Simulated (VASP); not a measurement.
# Pb (Pm-3m) in VASP: single point with PBE

Aim: the single point of Pb with PBE.

Everything below comes from runs of VASP 6.6.1. Logs are shortened: lines on timing, memory, paths and dates and some standing lists are left out, and cuts for length are marked.

## Step 1: The cell of the first run

The structure is cubic, space group Pm-3m (No. 221). Conventional cell: a = 3.199 Å, b = 3.199 Å, c = 3.199 Å, α = 90.00°, β = 90.00°, γ = 90.00°. Within 4.2 Å of Pb (site symmetry m-3m) lie 6 Pb at 3.20 Å.

This isn't the form of Pb at room conditions, which is fcc.

## Step 2: Single point, PBE

Input file INCAR:

```
SYSTEM = Pb
ALGO = Normal
EDIFF = 1E-6
ENCUT = 500
GGA = PE
GGA_COMPAT = .FALSE.
ISIF = 2
ISMEAR = -1
LASPH = .TRUE.
LCHARG = .TRUE.
LELF = .TRUE.
LREAL = .FALSE.
LVHAR = .TRUE.
LWAVE = .FALSE.
NBANDS = 13
NELM = 120
PREC = Accurate
SIGMA = 0.05
```

Input file KPOINTS:

```
k-points
0
G
  12 12 12
  0 0 0
```

Input file POSCAR:

```
Pb
1.0
    3.1992108731      0.0000000000      0.0000000000
    0.0000000000      3.1992108731      0.0000000000
    0.0000000000      0.0000000000      3.1992108731
Pb
1
Direct
    0.0000000000      0.0000000000      0.0000000000
```

Potentials or basis: VASP PAW PBE potentials, release 64 (Pb_d).

Command:

```bash
$ cat potpaw_PBE.64/Pb_d/POTCAR > POTCAR
$ mpirun -np 1 vasp_std > vasp.out
```

OUTCAR:

```text
SYSTEM = Pb
   EDIFF = 1E-6
   ENCUT = 500
   GGA = PE
   ISIF = 2
   ISMEAR = -1
   LASPH = .TRUE.
   LREAL = .FALSE.
   NELM = 120
   PREC = Accurate

 ion  position               nearest neighbor table
   1  0.000  0.000  0.000-

  LATTYP: Found a simple cubic cell.
 ALAT       =     3.1992108731

  Lattice vectors:

 A1 = (   3.1992108731,   0.0000000000,   0.0000000000)
 A2 = (   0.0000000000,   3.1992108731,   0.0000000000)
 A3 = (   0.0000000000,   0.0000000000,   3.1992108731)

Analysis of symmetry for initial positions (statically):
=====================================================================
 Subroutine PRICEL returns:
 Original cell was already a primitive cell.

 Routine SETGRP: Setting up the symmetry group for a
 simple cubic supercell.

 Subroutine GETGRP returns: Found 48 space group operations
 (whereof 48 operations were pure point group operations)
 out of a pool of 48 trial point group operations.

The static configuration has the point symmetry O_h .

Analysis of symmetry for dynamics (positions and initial velocities):
=====================================================================
 Subroutine PRICEL returns:
 Original cell was already a primitive cell.

 Routine SETGRP: Setting up the symmetry group for a
 simple cubic supercell.

 Subroutine GETGRP returns: Found 48 space group operations
 (whereof 48 operations were pure point group operations)
 out of a pool of 48 trial point group operations.

The dynamic configuration has the point symmetry O_h .

 Subroutine INISYM returns: Found 48 space group operations
 (whereof 48 operations are pure point group operations),
 and found     1 'primitive' translations

----------------------------------------------------------------------------------------

                                     Primitive cell

  volume of cell :      32.7438

  direct lattice vectors                    reciprocal lattice vectors
     3.199210873  0.000000000  0.000000000     0.312577082  0.000000000  0.000000000
     0.000000000  3.199210873  0.000000000     0.000000000  0.312577082  0.000000000
     0.000000000  0.000000000  3.199210873     0.000000000  0.000000000  0.312577082

  length of vectors
     3.199210873  3.199210873  3.199210873     0.312577082  0.312577082  0.312577082

  position of ions in fractional coordinates (direct lattice)
     0.000000000  0.000000000  0.000000000

  ion indices of the primitive-cell ions
   primitive index   ion index
                 1           1

----------------------------------------------------------------------------------------

 KPOINTS: k-points

Automatic generation of k-mesh.
 Grid dimensions read from file:
 generate k-points for:   12   12   12

 Generating k-lattice:

  Cartesian coordinates                     Fractional coordinates (reciprocal lattice)
     0.026048090  0.000000000  0.000000000     0.083333333  0.000000000  0.000000000
     0.000000000  0.026048090  0.000000000     0.000000000  0.083333333  0.000000000
     0.000000000  0.000000000  0.026048090     0.000000000  0.000000000  0.083333333

  Length of vectors
     0.026048090  0.026048090  0.026048090

  Shift w.r.t. Gamma in fractional coordinates (k-lattice)
     0.000000000  0.000000000  0.000000000

 Subroutine IBZKPT returns following result:
 ===========================================

 Found     84 irreducible k-points:

 Following reciprocal coordinates:
            Coordinates               Weight
  0.000000  0.000000  0.000000      1.000000
  0.083333  0.000000  0.000000      6.000000
  0.166667  0.000000  0.000000      6.000000
  0.250000  0.000000  0.000000      6.000000
  0.333333  0.000000  0.000000      6.000000
  0.416667  0.000000  0.000000      6.000000
[... 16 lines left out ...]
  0.333333  0.333333  0.000000     12.000000
  0.416667  0.333333  0.000000     24.000000
 [... further k-points ...]
   k-points           NKPTS =     84   k-points in BZ     NKDIM =     84   number of bands    NBANDS=     13
   number of dos      NEDOS =    301   number of ions     NIONS =      1
   total plane-waves  NPLWV =  13824
   dimension x,y,z NGX =    24 NGY =   24 NGZ =   24
   dimension x,y,z NGXF=    48 NGYF=   48 NGZF=   48
   ions per type =               1
   NGX,Y,Z   is equivalent  to a cutoff of  12.47, 12.47, 12.47 a.u.
   NGXF,Y,Z  is equivalent  to a cutoff of  24.94, 24.94, 24.94 a.u.
 SYSTEM =  Pb
   PREC   = accura    normal or accurate (medium, high low for compatibility)
   ISTART =      0    job   : 0-new  1-cont  2-samecut
   ICHARG =      2    charge: 1-file 2-atom 10-const
   ISPIN  =      1    spin polarized calculation?
   LNONCOLLINEAR =      F non collinear calculations
   LSORBIT =      F    spin-orbit coupling
   LASPH  =      T    aspherical Exc in radial PAW
   ENCUT  =  500.0 eV  36.75 Ry    6.06 a.u.   5.83  5.83  5.83*2*pi/ulx,y,z
   NELM   =    120;   NELMIN=  2; NELMDL= -5     # of ELM steps
   EDIFF  = 0.1E-05   stopping-criterion for ELM
   LREAL  =      F    real-space projection
   EDIFFG = 0.1E-04   stopping-criterion for IOM
   NSW    =      0    number of steps for IOM
   IBRION =     -1    ionic relax: 0-MD 1-quasi-New 2-CG
   NFREE  =      0    steps in history (QN), initial steepest desc. (CG)
   ISIF   =      2    stress and relaxation
   ISYM   =      2    0-nonsym 1-usesym 2-fastsym
   POTIM  = 0.5000    time-step for ionic-motion
   TEBEG  =    0.0;   TEEND  =   0.0 temperature during run
   PSTRESS=    0.0 pullay stress
   NELECT =      14.0000    total number of electrons
   NUPDOWN=      -1.0000    fix difference up-down
   EMIN   =  10.00;   EMAX   =-10.00  energy-range for DOS
   EFERMI =   0.00;   METHOD = LEGACY
   ISMEAR =    -1;   SIGMA  =   0.05  broadening in eV -4-tet -1-fermi 0-gaus
   EFERMI_NEDOS =   21; number of points for ismear=-14 and -15
   IALGO  =     38    algorithm
   IMIX   =      4    mixing-type and parameters
     AMIX     =   0.40;   BMIX     =  1.00
     AMIX_MAG =   1.60;   BMIX_MAG =  1.00
  volume/ion in A,a.u.               =      32.74       220.97
  Fermi-wavevector in a.u.,A,eV,Ry     =   1.233317  2.330631 20.695418  1.521070
  Thomas-Fermi vector in A             =   2.368052
   LORBIT       =      0    0 simple, 1 ext, 2 COOP (PROOUT), +10 PAW based schemes
   GGA     = PE    functional components
   LHFCALC =     F    Hartree Fock is set to
   AEXX    =    0.0000 exact exchange contribution
   IVDW    =     0    specifies the selected vdW correction
   LEPSILON=     F    determine dielectric tensor
   LRPA    =     F    only Hartree local field effects (RPA)
 non-spin polarized calculation
  energy-cutoff  :      500.00
  volume of cell :       32.74
 maximum number of plane-waves:       852
 NGX is ok and might be reduce to    24

 number of electron      14.0000008 magnetization

 Free energy of the ion-electron system (eV)
  ---------------------------------------------------
  ext. energy  EPLUGINS =         0.00000000
  ---------------------------------------------------
  free energy    TOTEN  =        -3.35338931 eV

  energy without entropy =       -3.34658795  energy(sigma->0) =       -3.34998863

 E-fermi :   6.2511     XC(G=0):  -9.7153

 val. band max:        6.2357081968   @ k =   0.4167   0.3333   0.0833
 cond. band min:       6.2701964925   @ k =   0.5000   0.5000   0.4167
 fundamental gap:      0.0344882957
 Fermi energy:         6.2511444597

 k-point     1 :       0.0000    0.0000    0.0000
  band No.  band energies     occupation
      1     -11.0418      2.00000
      2     -11.0418      2.00000
      3     -10.4167      2.00000
      4     -10.4167      2.00000
      5     -10.4167      2.00000
      6      -5.1736      2.00000
      7      11.2520      0.00000
      8      11.2520      0.00000
      9      11.2520      0.00000
     10      14.2437      0.00000
     11      15.6686      0.00000
     12      15.6686      0.00000
     13      24.3617      0.00000

 k-point     2 :       0.0833    0.0000    0.0000
  band No.  band energies     occupation
      1     -11.0395      2.00000
      2     -11.0104      2.00000
      3     -10.4282      2.00000
      4     -10.4282      2.00000
      5     -10.4158      2.00000
      6      -5.0733      2.00000
      7       9.9894      0.00000
      8      11.3697      0.00000
      9      11.3697      0.00000
     10      14.6648      0.00000
     11      15.7223      0.00000
     12      16.7247      0.00000
     13      23.7298      0.00000

 k-point     3 :       0.1667    0.0000    0.0000
  band No.  band energies     occupation
      1     -11.0333      2.00000
      2     -10.9254      2.00000
      3     -10.4594      2.00000
      4     -10.4594      2.00000
      5     -10.4131      2.00000
      6      -4.7726      2.00000
      7       7.9125      0.00000
      8      11.7101      0.00000
      9      11.7101      0.00000
     10      14.9964      0.00000
     11      15.8841      0.00000
     12      19.1161      0.00000
     13      22.4857      0.00000
[... 305 lines left out ...]
 k-point    23 :       0.3333    0.3333    0.0000
  band No.  band energies     occupation
      1     -10.8526      2.00000
      2     -10.7118      2.00000
      3     -10.5308      2.00000
      4     -10.5276      2.00000
      5     -10.4463      2.00000
      6      -2.1517      2.00000
      7       5.4774      2.00000
      8       5.6448      1.99999
      9      12.6911      0.00000
     10      14.5500      0.00000
     11      17.3693      0.00000
     12      20.1286      0.00000
     13      21.6888      0.00000

 k-point    24 :       0.4167    0.3333    0.0000
  band No.  band energies     occupation
      1     -10.8343      2.00000
      2     -10.7517      2.00000
      3     -10.5587      2.00000
      4     -10.5257      2.00000
      5     -10.3636      2.00000
      6      -1.5109      2.00000
      7       4.1654      2.00000
      8       6.1285      1.84148
      9      11.5861      0.00000
     10      15.1508      0.00000
     11      17.9594      0.00000
     12      19.5137      0.00000
     13      21.0657      0.00000

 [... further k-points ...]

------------------------ aborting loop because EDIFF is reached ----------------------------------------

  FORCE on cell =-STRESS in cart. coord.  units (eV):
  Direction    XX          YY          ZZ          XY          YZ          ZX
  --------------------------------------------------------------------------------------
  -------------------------------------------------------------------------------------
  Total        0.4135611      0.4135611      0.4135611     -0.0000000      0.0000000     -0.0000000
  in kB       20.2358611     20.2358611     20.2358611     -0.0000000      0.0000000     -0.0000000
  external PRESSURE =      20.2358611 kB  Pullay stress =       0.0000000 kB

 VOLUME and BASIS-vectors are now :
 -----------------------------------------------------------------------------
  energy-cutoff  :      500.00
  volume of cell :       32.74
      direct lattice vectors                 reciprocal lattice vectors
     3.199210873  0.000000000  0.000000000     0.312577082  0.000000000  0.000000000
     0.000000000  3.199210873  0.000000000     0.000000000  0.312577082  0.000000000
     0.000000000  0.000000000  3.199210873     0.000000000  0.000000000  0.312577082

 POSITION                                       TOTAL-FORCE (eV/Angst)
 -----------------------------------------------------------------------------------
      0.00000      0.00000      0.00000         0.000000      0.000000      0.000000
 -----------------------------------------------------------------------------------
    total drift:                                0.000000     -0.000000      0.000000

  FREE ENERGIE OF THE ION-ELECTRON SYSTEM (eV)
  ---------------------------------------------------
  free  energy   TOTEN  =        -3.3533893110 eV

  energy  without entropy=       -3.3465879504  energy(sigma->0) =       -3.34998863
```

It took 26 s on 1 thread of Intel Xeon 8481C, shared host; peak memory 0.16 GiB.

Results:

- Free energy: -3.3534 eV
- Pressure: 2.0 GPa
- Band gap on the k mesh: zero (bands 7 and 8 overlap by 6.90 eV)

Caveat: spin-orbit coupling is left out, which moves the levels of the heavy elements.

The gap in the log of VASP goes by the Fermi energy; the results here count the filled bands.